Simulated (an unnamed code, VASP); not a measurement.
AlC2: VASP beside the unnamed code

The input INCAR:

```
PREC     = Accurate       # precision mode
ENCUT    = 600            # plane-wave cutoff, eV
EDIFF    = 1E-7           # SCF threshold, eV
ISMEAR   = 0              # smearing method
SIGMA    = 0.1            # smearing width, eV
LREAL    = False          # projectors in reciprocal space
LASPH    = True           # aspherical terms in the spheres
NELM     = 100            # most SCF steps
ALGO     = Normal         # electronic algorithm
ISIF     = 3              # what is computed and relaxed
LWAVE    = False          # write WAVECAR
LCHARG   = False          # write CHGCAR
GGA      = PE             # functional
IBRION   = 2              # ionic algorithm
NSW      = 90             # ionic steps
EDIFFG   = -0.04          # ionic threshold
```

File KPOINTS:

```
Automatic mesh
0
Gamma
  6 6 6
```

Contents of POSCAR:

```
AlC2
1.0
   -2.6387889762      2.6387889762      2.1965309974
    2.6387889762     -2.6387889762      2.1965309974
    2.6387889762      2.6387889762     -2.1965309974
Al C
2 4
Direct
    0.2500000000      0.2500000000      0.0000000000
    0.7500000000      0.7500000000      0.0000000000
    0.6670000000      0.1670000000      0.8340000000
    0.1670000000      0.3330000000      0.5000000000
    0.3330000000      0.8330000000      0.1660000000
    0.8330000000      0.6670000000      0.5000000000
```

Input for the unnamed code:

```yaml
crystal:
  lattice:
    - [-2.6387889762, 2.6387889762, 2.1965309974]
    - [2.6387889762, -2.6387889762, 2.1965309974]
    - [2.6387889762, 2.6387889762, -2.1965309974]
  atoms:
    - { symbol: Al, position: [0.25, 0.25, 0.0] }
    - { symbol: Al, position: [0.75, 0.75, 0.0] }
    - { symbol: C, position: [0.667, 0.167, 0.834] }
    - { symbol: C, position: [0.167, 0.333, 0.5] }
    - { symbol: C, position: [0.333, 0.833, 0.166] }
    - { symbol: C, position: [0.833, 0.667, 0.5] }
basis:
  ecutwfc: 420
kpoints:
  mp_grid: { grid: [6, 6, 6] }
hamiltonian:
  xc: pbe
scf:
  occupations: { method: gaussian, width: 0.1 }
  lower_state_search: "off"
output:
  forces: true
  stress: true
  eigenvalues: true
relax:
  adjacent_minimum: "off"
  f_tol: 0.04
  max_steps: 70
  cell: { stress_tol: 0.4 }
```

Alike in both runs: task relaxation of cell and atoms; functional PBE; k mesh 6 × 6 × 6; occupations gaussian, width 0.1 eV; no spin polarisation.

|  | VASP | unnamed code |
| --- | --- | --- |
| version | VASP 6.6.1 | unnamed code |
| potentials or method | VASP PAW PBE potentials, release 64 (Al, C), cutoff 600 eV | scalar-relativistic, plane waves, PAW |
| valence electrons in the cell | 22 | 22 |

|  | VASP | unnamed code | unnamed code less VASP |
| --- | --- | --- | --- |
| gap on the k mesh at the Fermi level, each at its own relaxed structure (eV) | none | none | - |
| relaxed volume (Å³/atom) | 8.43 | 9.88 | +1.448 |
| relaxed length of the cell vector where the two differ most in proportion (Å) | 4.208 | 4.280 | +0.0716 |

A gap of «none» marks a metal or a gap that the smearing closes. One of these differences is far larger than is usual between the two programs; its cause wasn't traced.

Noted on VASP's run: the volume moved by over 15 %.

Cost of the runs:

|  | VASP | unnamed code |
| --- | --- | --- |
| wall time | not given | 34 s |
| run on | 1 core | 1 thread |
| processor | AMD EPYC 7R13 | Arm Neoverse V1 |
| launch command | `mpirun -np 1 vasp_std > vasp.out` | `dft run input.yaml --threads 1 --pin off --max-ram 2560MiB --backend cpu --events-out ev --progress --plain --runs-dir out` |

Each run was timed once on a shared host, so it is rough. The unnamed code's time covers its whole relaxation, of 15 steps. The unnamed code was a development build.
